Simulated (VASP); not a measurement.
**Zr2Si: single point with PBE**

Zr2Si:

```xyz
3
Lattice="0.0000 3.1886 3.1886 3.1886 0.0000 3.1886 3.1886 3.1886 0.0000" Properties=species:S:1:pos:R:3 pbc="T T T"
Zr    4.7829    4.7829    4.7829
Zr    1.5943    1.5943    1.5943
Si    0.0000    0.0000    0.0000
```

```
Program                : VASP 6.6.1
Task                   : single point
Functional             : PBE
Potentials or basis    : VASP PAW PBE potentials, release 64 (Zr_sv, Si)
Cutoff                 : 520 eV
k mesh                 : 12 × 12 × 12
Occupations            : gaussian, width 0.1 eV
Spin                   : no spin polarisation
Dipole correction      : no
Further INCAR settings : ALGO = Normal; EDIFF = 1e-07; NBANDS = 21
```

| Quantity | Value |
| --- | --- |
| Pressure | 0.0 GPa |
| Band gap on the k mesh | zero (band 14 reaches 8.51 eV, above the bottom of band 15 at 7.46 eV) |

Levels at points of the mesh, in eV from the Fermi level:
```
           k point  band 12  band 13  band 14  band 15  band 16  band 17
(0.00, 0.00, 0.00)    -3.28    -1.58    -1.58     1.82     3.63     3.63
(0.50, 0.00, 0.00)    -2.28     0.08     0.08     0.90     1.31     1.31
(0.50, 0.50, 0.00)    -1.30    -1.30    -0.96    -0.65     1.77     1.77
```

It took 49 s on 1 thread of Intel(R) Xeon(R) 6975P-C (Granite Rapids), on a shared host, peak memory 0.25 GiB.
